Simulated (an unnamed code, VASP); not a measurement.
RbSbCl3 in VASP and in the unnamed code

Contents of INCAR:

```
SYSTEM = RbSbCl3
PREC = Accurate
ENCUT = 500
EDIFF = 1E-7
ISMEAR = -1
SIGMA = 0.1
LREAL = .FALSE.
LASPH = .TRUE.
NELM = 120
ALGO = Normal
ISIF = 3
LWAVE = .FALSE.
LCHARG = .FALSE.
GGA = PE
IBRION = 2
NSW = 60
EDIFFG = -0.01
GGA_COMPAT = .FALSE.
NELMIN = 4
```

KPOINTS

```
Automatic mesh
0
G
  4 4 4
  0 0 0
```

The input POSCAR:

```
RbSbCl3
1.0
    5.4156420000      0.0000000000      0.0000000000
    0.0000000000      5.4156420000      0.0000000000
    0.0000000000      0.0000000000      5.4156420000
Rb Sb Cl
1 1 3
Direct
    0.0000000000      0.0000000000      0.0000000000
    0.5000000000      0.5000000000      0.5000000000
    0.0000000000      0.5000000000      0.5000000000
    0.5000000000      0.0000000000      0.5000000000
    0.5000000000      0.5000000000      0.0000000000
```

Input for the unnamed code:

```yaml
crystal:
  lattice:
    - [5.415642, 0.0, 0.0]
    - [0.0, 5.415642, 0.0]
    - [0.0, 0.0, 5.415642]
  atoms:
    - { symbol: Rb, position: [0.0, 0.0, 0.0] }
    - { symbol: Sb, position: [0.5, 0.5, 0.5] }
    - { symbol: Cl, position: [0.0, 0.5, 0.5] }
    - { symbol: Cl, position: [0.5, 0.0, 0.5] }
    - { symbol: Cl, position: [0.5, 0.5, 0.0] }
  symmetry: { tolerance: 0.0003 }
kpoints:
  mp_grid: { grid: [4, 4, 4], shift: [0, 0, 0] }
magnetization:
  spin_polarized: false
scf:
  occupations: { method: fermi_dirac }
hamiltonian:
  pseudopotentials: { kind: paw }
  xc: pbe
basis:
  ecutwfc: 420
output:
  forces: true
  stress: true
  eigenvalues: true
relax:
  max_steps: 40
  cell: {}
```

Alike in both runs: task relaxation of cell and atoms; functional PBE; k mesh 4 × 4 × 4; no spin polarisation.

```csv
,VASP,unnamed code
version,VASP 6.6.1,unnamed code
potentials or method,"VASP PAW PBE potentials, release 64 (Rb_sv, Sb, Cl)",PAW plane waves
plane-wave cutoff (eV),500,420
occupations,"fermi-dirac, width 0.1 eV",fermi-dirac
valence electrons in the cell,35,45
```

```csv
,VASP,unnamed code,unnamed code less VASP
"gap on the k mesh at the Fermi level, each at its own relaxed structure (eV)",none,none,-
relaxed volume (Å³/atom),34.04,34.19,+0.151
relaxed length of the cell vector where the two differ most in proportion (Å),5.542,5.550,+0.0082
```

A gap of «none» marks a metal or a gap that the smearing closes. VASP's potentials hold 35 valence electrons a cell and the unnamed code's 45, so a difference there can come from the potentials and not from the codes.

Spin-orbit coupling is off throughout.

Cost of the runs:

|  | VASP | unnamed code |
| --- | --- | --- |
| wall time | not given | 8.9 s |
| run on | 1 core | 1 thread |
| processor | Intel Xeon (Emerald Rapids) | Intel Xeon 6975P-C (Granite Rapids) |
| launch command | `mpirun -np 1 vasp_std > vasp.out` | `dft run input.yaml --threads 1 --pin off --max-ram 2560MiB --backend cpu --events-out ev --progress --plain --runs-dir out` |

Each time is that of a single run on a host shared with other jobs, which can slow it. The unnamed code's time covers its whole relaxation, of 5 steps. The unnamed code was a development build.
